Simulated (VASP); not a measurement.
# Ge4MoW (Cmmm) in VASP: a series of runs

Runs on Ge4MoW. Level: PBE. Tasks: single point, relaxation of shape and atoms at fixed volume.

All numbers are computed with VASP 6.6.1; they aren't measurements. Logs are shortened: lines on timing, memory, paths and dates and some standing lists are left out, and cuts for length are marked.

## Step 1: The cell of the first run

The structure is orthorhombic, space group Cmmm (No. 65). The conventional cell has a = 4.676 Å, b = 8.203 Å, c = 4.675 Å, α = 90.00°, β = 90.00°, γ = 90.00°. Within 3.5 Å of Ge (site symmetry m2m) lie 9 Ge at 2.67 to 3.31 Å and 2 W at 2.69 Å and 3 Mo at 2.69 to 2.76 Å. Ge (site symmetry m2m) has 9 Ge at 2.67 to 3.31 Å and 2 Mo at 2.69 Å and 3 W at 2.69 to 2.77 Å within 3.5 Å. Within 3.5 Å of Mo (site symmetry mmm) lie 10 Ge at 2.69 to 2.76 Å and 4 W at 3.31 Å. W (site symmetry mmm) has 10 Ge at 2.69 to 2.77 Å and 4 Mo at 3.31 Å within 3.5 Å.

## Step 2: Single point, PBE (14.95 Å³/atom)

Input file INCAR:

```
SYSTEM = Ge4MoW
PREC = Accurate
ENCUT = 520
EDIFF = 1E-6
ISMEAR = 0
SIGMA = 0.1
LREAL = .False.
LASPH = .True.
NELM = 100
ALGO = Normal
ISIF = 2
LWAVE = .False.
LCHARG = .False.
GGA = PE
NBANDS = 51
```

Input file KPOINTS:

```
regular mesh
0
Gamma
  10 10 8
  0 0 0
```

Input file POSCAR:

```
Ge4MoW
1.0
    2.3381130964     -4.1015323897      0.0000000000
    2.3381130964      4.1015323897      0.0000000000
    0.0000000000      0.0000000000      4.6754492377
Ge Mo W
4 1 1
Direct
    0.3370622786      0.6629377214      0.0000000000
    0.8375499556      0.1624500444      0.5000000000
    0.6629377214      0.3370622786      0.0000000000
    0.1624500444      0.8375499556      0.5000000000
    0.0000000000      0.0000000000      0.0000000000
    0.5000000000      0.5000000000      0.5000000000
```

Potentials or basis: VASP PAW PBE potentials, release 64 (Ge_d, Mo_sv, W_sv).

Run with:

```console
$ cat potpaw_PBE.64/Ge_d/POTCAR potpaw_PBE.64/Mo_sv/POTCAR potpaw_PBE.64/W_sv/POTCAR > POTCAR
$ mpirun -np 1 vasp_std > vasp.out
```

OUTCAR:

```text
SYSTEM = Ge4MoW
   PREC = Accurate
   ENCUT = 520
   EDIFF = 1E-6
   ISMEAR = 0
   LREAL = .False.
   LASPH = .True.
   NELM = 100
   ISIF = 2
   GGA = PE

 ion  position               nearest neighbor table
   1  0.337  0.663  0.000-   3 2.67   6 2.69   6 2.69   5 2.69   5 2.69   3 2.74   3 2.74   4 2.74
                             4 2.74   5 2.76
   2  0.838  0.162  0.500-   4 2.67   5 2.69   5 2.69   6 2.69   6 2.69   3 2.74   3 2.74   4 2.74
                             4 2.74   6 2.77
   3  0.663  0.337  0.000-   1 2.67   6 2.69   6 2.69   5 2.69   5 2.69   1 2.74   1 2.74   2 2.74
                             2 2.74   5 2.76
   4  0.162  0.838  0.500-   2 2.67   5 2.69   5 2.69   6 2.69   6 2.69   1 2.74   1 2.74   2 2.74
                             2 2.74   6 2.77
   5  0.000  0.000  0.000-   2 2.69   4 2.69   2 2.69   4 2.69   3 2.69   1 2.69   3 2.69   1 2.69
                             3 2.76   1 2.76   6 3.31   6 3.31   6 3.31   6 3.31
   6  0.500  0.500  0.500-   4 2.69   2 2.69   4 2.69   2 2.69   1 2.69   3 2.69   1 2.69   3 2.69
                             2 2.77   4 2.77   5 3.31   5 3.31   5 3.31   5 3.31

  LATTYP: Found a base centered orthorhombic cell.
 ALAT       =     4.6762261928
 B/A-ratio  =     1.7542061571
 C/A-ratio  =     0.9998338500

  Lattice vectors:

 A1 = (   2.3381130964,  -4.1015323897,   0.0000000000)
 A2 = (   2.3381130964,   4.1015323897,   0.0000000000)
 A3 = (   0.0000000000,   0.0000000000,   4.6754492377)

Analysis of symmetry for initial positions (statically):
=====================================================================
 Subroutine PRICEL returns:
 Original cell was already a primitive cell.

 Routine SETGRP: Setting up the symmetry group for a
 base centered orthorhombic supercell.

 Subroutine GETGRP returns: Found  8 space group operations
 (whereof  8 operations were pure point group operations)
 out of a pool of  8 trial point group operations.

The static configuration has the point symmetry D_2h.

Analysis of symmetry for dynamics (positions and initial velocities):
=====================================================================
 Subroutine PRICEL returns:
 Original cell was already a primitive cell.

 Routine SETGRP: Setting up the symmetry group for a
 base centered orthorhombic supercell.

 Subroutine GETGRP returns: Found  8 space group operations
 (whereof  8 operations were pure point group operations)
 out of a pool of  8 trial point group operations.

The dynamic configuration has the point symmetry D_2h.

 Subroutine INISYM returns: Found  8 space group operations
 (whereof  8 operations are pure point group operations),
 and found     1 'primitive' translations

----------------------------------------------------------------------------------------

                                     Primitive cell

  volume of cell :      89.6737

  direct lattice vectors                    reciprocal lattice vectors
     2.338113096 -4.101532390  0.000000000     0.213847654 -0.121905657  0.000000000
     2.338113096  4.101532390  0.000000000     0.213847654  0.121905657  0.000000000
     0.000000000  0.000000000  4.675449238     0.000000000  0.000000000  0.213883191

  length of vectors
     4.721158840  4.721158840  4.675449238     0.246154033  0.246154033  0.213883191

  position of ions in fractional coordinates (direct lattice)
     0.337062279  0.662937721  0.000000000
     0.837549956  0.162450044  0.500000000
     0.662937721  0.337062279  0.000000000
     0.162450044  0.837549956  0.500000000
     0.000000000  0.000000000  0.000000000
     0.500000000  0.500000000  0.500000000

  ion indices of the primitive-cell ions
   primitive index   ion index
                 1           1
                 2           2
                 3           3
                 4           4
                 5           5
                 6           6

----------------------------------------------------------------------------------------

 KPOINTS: regular mesh

Automatic generation of k-mesh.
 Grid dimensions read from file:
 generate k-points for:   10   10    8

 Generating k-lattice:

  Cartesian coordinates                     Fractional coordinates (reciprocal lattice)
     0.021384765 -0.012190566  0.000000000     0.100000000  0.000000000  0.000000000
     0.021384765  0.012190566  0.000000000     0.000000000  0.100000000  0.000000000
     0.000000000  0.000000000  0.026735399     0.000000000  0.000000000  0.125000000

  Length of vectors
     0.024615403  0.024615403  0.026735399

  Shift w.r.t. Gamma in fractional coordinates (k-lattice)
     0.000000000  0.000000000  0.000000000

 Subroutine IBZKPT returns following result:
 ===========================================

 Found    155 irreducible k-points:

 Following reciprocal coordinates:
            Coordinates               Weight
  0.000000  0.000000  0.000000      1.000000
  0.100000  0.000000  0.000000      4.000000
  0.200000  0.000000  0.000000      4.000000
  0.300000  0.000000  0.000000      4.000000
  0.400000  0.000000  0.000000      4.000000
  0.500000 -0.000000  0.000000      2.000000
[... 16 lines left out ...]
  0.300000  0.300000  0.000000      2.000000
  0.400000  0.300000  0.000000      4.000000
 [... further k-points ...]
   k-points           NKPTS =    155   k-points in BZ     NKDIM =    155   number of bands    NBANDS=     51
   number of dos      NEDOS =    301   number of ions     NIONS =      6
   total plane-waves  NPLWV =  46656
   dimension x,y,z NGX =    36 NGY =   36 NGZ =   36
   dimension x,y,z NGXF=    72 NGYF=   72 NGZF=   72
   ions per type =               4   1   1
   NGX,Y,Z   is equivalent  to a cutoff of  12.68, 12.68, 12.80 a.u.
   NGXF,Y,Z  is equivalent  to a cutoff of  25.35, 25.35, 25.60 a.u.
 SYSTEM =  Ge4MoW
   PREC   = accura    normal or accurate (medium, high low for compatibility)
   ISTART =      0    job   : 0-new  1-cont  2-samecut
   ICHARG =      2    charge: 1-file 2-atom 10-const
   ISPIN  =      1    spin polarized calculation?
   LNONCOLLINEAR =      F non collinear calculations
   LSORBIT =      F    spin-orbit coupling
   LASPH  =      T    aspherical Exc in radial PAW
   ENCUT  =  520.0 eV  38.22 Ry    6.18 a.u.   8.78  8.78  8.69*2*pi/ulx,y,z
   NELM   =    100;   NELMIN=  2; NELMDL= -5     # of ELM steps
   EDIFF  = 0.1E-05   stopping-criterion for ELM
   LREAL  =      F    real-space projection
   EDIFFG = 0.1E-04   stopping-criterion for IOM
   NSW    =      0    number of steps for IOM
   IBRION =     -1    ionic relax: 0-MD 1-quasi-New 2-CG
   NFREE  =      0    steps in history (QN), initial steepest desc. (CG)
   ISIF   =      2    stress and relaxation
   ISYM   =      2    0-nonsym 1-usesym 2-fastsym
   POTIM  = 0.5000    time-step for ionic-motion
   TEBEG  =    0.0;   TEEND  =   0.0 temperature during run
   PSTRESS=    0.0 pullay stress
   NELECT =      84.0000    total number of electrons
   NUPDOWN=      -1.0000    fix difference up-down
   EMIN   =  10.00;   EMAX   =-10.00  energy-range for DOS
   EFERMI =   0.00;   METHOD = LEGACY
   ISMEAR =     0;   SIGMA  =   0.10  broadening in eV -4-tet -1-fermi 0-gaus
   EFERMI_NEDOS =   21; number of points for ismear=-14 and -15
   IALGO  =     38    algorithm
   IMIX   =      4    mixing-type and parameters
     AMIX     =   0.40;   BMIX     =  1.00
     AMIX_MAG =   1.60;   BMIX_MAG =  1.00
  volume/ion in A,a.u.               =      14.95       100.86
  Fermi-wavevector in a.u.,A,eV,Ry     =   1.601817  3.026995 34.910074  2.565818
  Thomas-Fermi vector in A             =   2.698736
   LORBIT       =      0    0 simple, 1 ext, 2 COOP (PROOUT), +10 PAW based schemes
   GGA     = PE    functional components
   LHFCALC =     F    Hartree Fock is set to
   AEXX    =    0.0000 exact exchange contribution
   IVDW    =     0    specifies the selected vdW correction
   LEPSILON=     F    determine dielectric tensor
   LRPA    =     F    only Hartree local field effects (RPA)
 non-spin polarized calculation
 Gauss-broadening in eV      SIGMA  =   0.10
  energy-cutoff  :      520.00
  volume of cell :       89.67
 maximum number of plane-waves:      2439
   NGX = 17   NGY = 17   NGZ = 17

 number of electron      84.0000018 magnetization

 Free energy of the ion-electron system (eV)
  ---------------------------------------------------
  ext. energy  EPLUGINS =         0.00000000
  ---------------------------------------------------
  free energy    TOTEN  =       -42.09425657 eV

  energy without entropy =      -42.08638254  energy(sigma->0) =      -42.09031955

 E-fermi :  10.4922     XC(G=0): -12.9590

 val. band max:       10.4629009942   @ k =   0.4000   0.2000   0.3750
 cond. band min:      10.4995924343   @ k =   0.3000   0.3000   0.3750
 fundamental gap:      0.0366914401
 Fermi energy:        10.4922291698

 k-point     1 :       0.0000    0.0000    0.0000
  band No.  band energies     occupation
      1     -63.4821      2.00000
      2     -50.3810      2.00000
      3     -27.7664      2.00000
      4     -27.7636      2.00000
      5     -27.7089      2.00000
      6     -24.5574      2.00000
[... 43 lines left out ...]
     50      14.2030      0.00000
     51      15.0929      0.00000

 k-point     2 :       0.1000    0.0000    0.0000
  band No.  band energies     occupation
      1     -63.4821      2.00000
      2     -50.3810      2.00000
      3     -27.7666      2.00000
      4     -27.7635      2.00000
      5     -27.7090      2.00000
      6     -24.5576      2.00000
[... 43 lines left out ...]
     50      14.7427      0.00000
     51      15.1731      0.00000

 k-point     3 :       0.2000    0.0000    0.0000
  band No.  band energies     occupation
      1     -63.4821      2.00000
      2     -50.3810      2.00000
      3     -27.7672      2.00000
      4     -27.7632      2.00000
      5     -27.7093      2.00000
      6     -24.5581      2.00000
[... 1123 lines left out ...]
     50      14.2193      0.00000
     51      14.7639      0.00000

 k-point    24 :       0.4000    0.3000    0.0000
  band No.  band energies     occupation
      1     -63.4821      2.00000
      2     -50.3809      2.00000
      3     -27.7681      2.00000
      4     -27.7626      2.00000
      5     -27.7115      2.00000
      6     -24.5586      2.00000
[... 43 lines left out ...]
     50      14.7482      0.00000
     51      15.0881      0.00000

 [... further k-points ...]

------------------------ aborting loop because EDIFF is reached ----------------------------------------

  FORCE on cell =-STRESS in cart. coord.  units (eV):
  Direction    XX          YY          ZZ          XY          YZ          ZX
  --------------------------------------------------------------------------------------
  -------------------------------------------------------------------------------------
  Total        3.2769915      3.2964408      3.2795646      0.0000000      0.0000000      0.0000000
  in kB       58.5491904     58.8966855     58.5951639      0.0000000      0.0000000      0.0000000
  external PRESSURE =      58.6803466 kB  Pullay stress =       0.0000000 kB

 VOLUME and BASIS-vectors are now :
 -----------------------------------------------------------------------------
  energy-cutoff  :      520.00
  volume of cell :       89.67
      direct lattice vectors                 reciprocal lattice vectors
     2.338113096 -4.101532390  0.000000000     0.213847654 -0.121905657  0.000000000
     2.338113096  4.101532390  0.000000000     0.213847654  0.121905657  0.000000000
     0.000000000  0.000000000  4.675449238     0.000000000  0.000000000  0.213883191

 POSITION                                       TOTAL-FORCE (eV/Angst)
 -----------------------------------------------------------------------------------
      2.33811      1.33659      0.00000        -0.000000      0.006176     -0.000000
      2.33811     -2.76894      2.33772        -0.000000      0.004696     -0.000000
      2.33811     -1.33659      0.00000        -0.000000     -0.006176     -0.000000
      2.33811      2.76894      2.33772        -0.000000     -0.004696      0.000000
      0.00000      0.00000      0.00000         0.000000      0.000000     -0.000000
      2.33811      0.00000      2.33772        -0.000000      0.000000     -0.000000
 -----------------------------------------------------------------------------------
    total drift:                                0.000000     -0.000000      0.000000

  FREE ENERGIE OF THE ION-ELECTRON SYSTEM (eV)
  ---------------------------------------------------
  free  energy   TOTEN  =       -42.0942565727 eV

  energy  without entropy=      -42.0863825367  energy(sigma->0) =      -42.09031955
```

Wall time 18 min (1 thread of Intel Xeon 8259CL, shared host); peak memory 0.66 GiB.

Results:

| Quantity | Value |
| --- | --- |
| Free energy | -42.0943 eV |
| Pressure | 5.9 GPa |
| Largest force | 0.006 eV/Å |
| Band gap on the k mesh | zero (bands 42 and 43 overlap by 1.03 eV) |

Forces on the atoms (eV/Å):
```
Ge   0.000  0.006  0.000
Ge   0.000  0.005  0.000
Ge   0.000 -0.006  0.000
Ge   0.000 -0.005  0.000
Mo   0.000  0.000  0.000
W    0.000  0.000  0.000
```

Caveat: the cell stands under pressure; spin-orbit coupling is left out, which moves the levels of the heavy elements.

## Step 3: Relaxation of shape and atoms at fixed volume, PBE (14.95 Å³/atom)

Input file INCAR:

```
  ALGO = Fast
  EDIFF = 1E-6
  EDIFFG = -0.01
  ENCUT = 600
  GGA = PE
  IBRION = 2
  ISIF = 4
  ISMEAR = 0
  KPAR = 4
  LASPH = True
  LCHARG = False
  LREAL = False
  LWAVE = False
  NELM = 60
  NSW = 50
  PREC = Accurate
  SIGMA = 0.1
```

Input file KPOINTS:

```
k-points
0
Gamma
  10 10 8
```

Input file POSCAR:

```
Ge4MoW
1.0
    2.3381168172     -4.1012858537      0.0000000000
    2.3381168172      4.1012858537      0.0000000000
    0.0000000000      0.0000000000      4.6757228468
Ge Mo W
4 1 1
Direct
    0.3376860000      0.6623140000      0.0000000000
    0.8381240000      0.1618760000      0.5000000000
    0.6623140000      0.3376860000      0.0000000000
    0.1618760000      0.8381240000      0.5000000000
    0.0000000000      0.0000000000      0.0000000000
    0.5000000000      0.5000000000      0.5000000000
```

Potentials or basis: VASP PAW PBE potentials, release 64 (Ge_d, Mo_sv, W_sv).

Run with:

```console
$ cat potpaw_PBE.64/Ge_d/POTCAR potpaw_PBE.64/Mo_sv/POTCAR potpaw_PBE.64/W_sv/POTCAR > POTCAR
$ mpirun -np 4 vasp_std > vasp.out
```

OUTCAR:

```text
EDIFF = 1E-6
   EDIFFG = -0.01
   ENCUT = 600
   GGA = PE
   IBRION = 2
   ISIF = 4
   ISMEAR = 0
   LASPH = True
   LREAL = False
   NELM = 60
   NSW = 50
   PREC = Accurate

 ion  position               nearest neighbor table
   1  0.338  0.662  0.000-   3 2.66   6 2.69   6 2.69   5 2.69   5 2.69   3 2.75   3 2.75   4 2.75
                             4 2.75   5 2.77
   2  0.838  0.162  0.500-   4 2.66   5 2.69   5 2.69   6 2.69   6 2.69   3 2.75   3 2.75   4 2.75
                             4 2.75   6 2.77
   3  0.662  0.338  0.000-   1 2.66   6 2.69   6 2.69   5 2.69   5 2.69   1 2.75   1 2.75   2 2.75
                             2 2.75   5 2.77
   4  0.162  0.838  0.500-   2 2.66   5 2.69   5 2.69   6 2.69   6 2.69   1 2.75   1 2.75   2 2.75
                             2 2.75   6 2.77
   5  0.000  0.000  0.000-   2 2.69   4 2.69   2 2.69   4 2.69   3 2.69   1 2.69   3 2.69   1 2.69
                             3 2.77   1 2.77   6 3.31   6 3.31   6 3.31   6 3.31
   6  0.500  0.500  0.500-   4 2.69   2 2.69   4 2.69   2 2.69   1 2.69   3 2.69   1 2.69   3 2.69
[... 329 lines left out ...]

 val. band max:       10.4628869386   @ k =   0.4000   0.2000   0.3750
 cond. band min:      10.4995349220   @ k =   0.3000   0.3000   0.3750
 fundamental gap:      0.0366479834
 Fermi energy:        10.4922633904

 k-point     1 :       0.0000    0.0000    0.0000
  band No.  band energies     occupation
      1     -63.4825      2.00000
      2     -50.3808      2.00000
      3     -27.7667      2.00000
      4     -27.7640      2.00000
      5     -27.7090      2.00000
      6     -24.5578      2.00000
[... 1261 lines left out ...]
     49      14.6235      0.00000
     50      14.9977      0.00000

 [... further k-points ...]

------------------------ aborting loop because EDIFF is reached ----------------------------------------

  FORCE on cell =-STRESS in cart. coord.  units (eV):
  Direction    XX          YY          ZZ          XY          YZ          ZX
  --------------------------------------------------------------------------------------
  -------------------------------------------------------------------------------------
  Total        3.2347067      3.2536665      3.2370709      0.0000000      0.0000000      0.0000000
  in kB       57.7936988     58.1324491     57.8359392      0.0000000      0.0000000      0.0000000
  external PRESSURE =      57.9206957 kB  Pullay stress =       0.0000000 kB
[... 21 lines left out ...]
  FREE ENERGIE OF THE ION-ELECTRON SYSTEM (eV)
  ---------------------------------------------------
  free  energy   TOTEN  =       -42.0948915068 eV

  energy  without entropy=      -42.0870112191  energy(sigma->0) =      -42.09095136

 reached required accuracy - stopping structural energy minimisation
```

OSZICAR:

```text
N       E                     dE             d eps       ncg     rms          rms(c)
DAV:   1     0.111089594914E+04    0.11109E+04   -0.42550E+04 20076   0.498E+03
DAV:   2     0.157689077669E+03   -0.95321E+03   -0.92544E+03 16276   0.111E+03
DAV:   3    -0.280374653820E+02   -0.18573E+03   -0.18079E+03 16032   0.288E+02
[... 31 lines left out ...]
DAV:   1    -0.420952190697E+02   -0.35479E-03   -0.10916E-02 17946   0.662E-01    0.112E-01
RMM:   2    -0.420949947337E+02    0.22434E-03   -0.48090E-04 18863   0.200E-01    0.643E-02
RMM:   3    -0.420948942785E+02    0.10046E-03   -0.17491E-04 18475   0.784E-02    0.183E-02
RMM:   4    -0.420948919506E+02    0.23279E-05   -0.31040E-05 17607   0.363E-02    0.896E-03
RMM:   5    -0.420948915068E+02    0.44382E-06   -0.69663E-06 15019   0.173E-02
   4 F= -.42094892E+02 E0= -.42090951E+02  d E =-.272491E-04
```

Run time: 14 min. Hardware: 4 MPI ranks of Oxide Virtual Turin-like, shared host; peak memory 0.78 GiB.

What came out:

```
Free energy               : -42.0949 eV
Energy gained by relaxing : 0.2 meV/atom
Ionic steps               : 4
Pressure after relaxing   : 5.8 GPa
Band gap on the k mesh    : zero (bands 42 and 43 overlap by 1.03 eV)
```

The path:
```
step  energy change (eV)  largest force (eV/Å)  pressure (GPa)  volume (Å³)
   1              0.0000                0.1029            5.90        89.67
   2             -0.0010                0.0045            5.80        89.67
   3             -0.0010                0.0060            5.79        89.67
   4             -0.0010                0.0011            5.79        89.67
```

Final structure:
```xyz
6
Lattice="2.3381 -4.1015 0.0000 2.3381 4.1015 0.0000 0.0000 0.0000 4.6754" Properties=species:S:1:pos:R:3 pbc="T T T"
Ge    2.3381    1.3368    4.6754
Ge    2.3381   -2.7687    2.3377
Ge    2.3381   -1.3368    0.0000
Ge    2.3381    2.7687    2.3377
Mo    2.3381   -4.1015    4.6754
W     2.3381    0.0000    2.3377
```

Levels at points of the mesh, in eV from the Fermi level:
```tsv
k point	band 39	band 40	band 41	band 42	band 43	band 44	band 45	band 46
(0.00, 0.00, 0.00)	-2.43	-2.42	-1.27	0.55	2.21	2.26	2.60	2.90
(0.50, 0.00, 0.00)	-2.14	-2.08	-1.89	-1.87	1.34	1.37	1.77	1.80
(0.50, 0.50, 0.00)	-1.27	-0.51	-0.51	-0.49	-0.49	0.58	2.20	2.32
(0.00, 0.00, 0.50)	-2.35	-2.24	-1.72	-1.53	1.88	2.40	3.20	3.25
(0.50, 0.00, 0.50)	-2.29	-2.27	-0.08	-0.07	1.89	2.18	2.94	3.11
(0.50, 0.50, 0.50)	-1.75	-1.71	-0.69	-0.51	0.31	0.61	1.26	1.67
```

Caveat: spin-orbit coupling is left out, which moves the levels of the heavy elements.

The gap in the log of VASP goes by the Fermi energy; the results here count the filled bands.